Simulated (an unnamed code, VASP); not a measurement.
**One calculation of Ba2TeSe, two programs**

Contents of POSCAR:

```
Ba2TeSe
1.0
    2.3956764904      1.3831444666      7.8515741829
   -2.3956764904      1.3831444666      7.8515741829
    0.0000000000     -2.7662889332      7.8515741829
Se Te Ba
1 1 2
Direct
    1.0000000000      0.0000000000      0.0000000000
    0.5000000000      0.5000000000      0.5000000000
    0.2548744217      0.2548744217      0.2548744217
    0.7451255783      0.7451255783      0.7451255783
```

INCAR.step1

```
PREC = Accurate
ENCUT = 520
ISMEAR = 0
SIGMA = 0.01
LREAL = False
LASPH = True
NELM = 60
NBANDS = 24
GGA = PE
ALGO = Normal
EDIFF = 1E-4
LWAVE = True
LCHARG = False
```

Contents of INCAR.step2:

```
PREC = Accurate
ENCUT = 520
EDIFF = 1E-7
ISMEAR = 0
SIGMA = 0.01
LREAL = False
LASPH = True
NELM = 60
ALGO = Normal
ISIF = 2
LWAVE = False
LCHARG = False
METAGGA = R2SCAN
LMIXTAU = True
NBANDS = 24
ISTART = 1
```

KPOINTS

```
regular mesh
0
Gamma
  6 6 6
```

Input for the unnamed code:

```yaml
crystal:
  lattice:
    - [2.3956764904, 1.3831444666, 7.8515741829]
    - [-2.3956764904, 1.3831444666, 7.8515741829]
    - [0.0, -2.7662889332, 7.8515741829]
  atoms:
    - { symbol: Se, position: [1.0, 0.0, 0.0] }
    - { symbol: Te, position: [0.5, 0.5, 0.5] }
    - { symbol: Ba, position: [0.2548744217, 0.2548744217, 0.2548744217] }
    - { symbol: Ba, position: [0.7451255783, 0.7451255783, 0.7451255783] }
kpoints:
  mp_grid: { grid: [6, 6, 6] }
hamiltonian:
  xc: r2scan
scf:
  occupations: { method: fixed }
  n_extra_bands: 5
output:
  forces: true
  stress: true
  eigenvalues: true
```

Alike in both runs: task single point; functional r2SCAN; k mesh 6 × 6 × 6; no spin polarisation.

|  | VASP | unnamed code |
| --- | --- | --- |
| version | VASP 6.6.1 | unnamed code |
| potentials or method | VASP PAW PBE potentials, release 64 (Se, Te, Ba_sv) | plane waves, PAW |
| plane-wave cutoff (eV) | 520 | 500 |
| occupations | gaussian, width 0.01 eV | fixed |
| valence electrons in the cell | 32 | 52 |

The unnamed code gave:

* gap on the k mesh at the Fermi level (eV): 2.00
* pressure (GPa): 1.1
* rms of the force components (eV/Å): 0.007

Q: Which values does VASP return?

A: gap on the k mesh at the Fermi level (eV): 1.92; pressure (GPa): 1.5; rms of the force components (eV/Å): 0.007.

VASP's potentials were made for PBE, not for r2SCAN. Atom by atom the forces differ by 0.000 eV/Å (rms over components). VASP's potentials hold 32 valence electrons a cell and the unnamed code's 52, so a difference there can come from the potentials and not from the codes.

Neither program's run includes spin-orbit coupling.

How long it took:

- unnamed code: 11 s of wall time on 2 threads of an Arm Neoverse V1, started by `dft run input.yaml --threads 2 --pin off --max-ram 2764MiB --backend cpu --events-out ev --progress --plain --runs-dir out`.

Each time is that of a single run on a shared host, so it is rough. A time includes anything else that the run computed. The unnamed code was a development build.
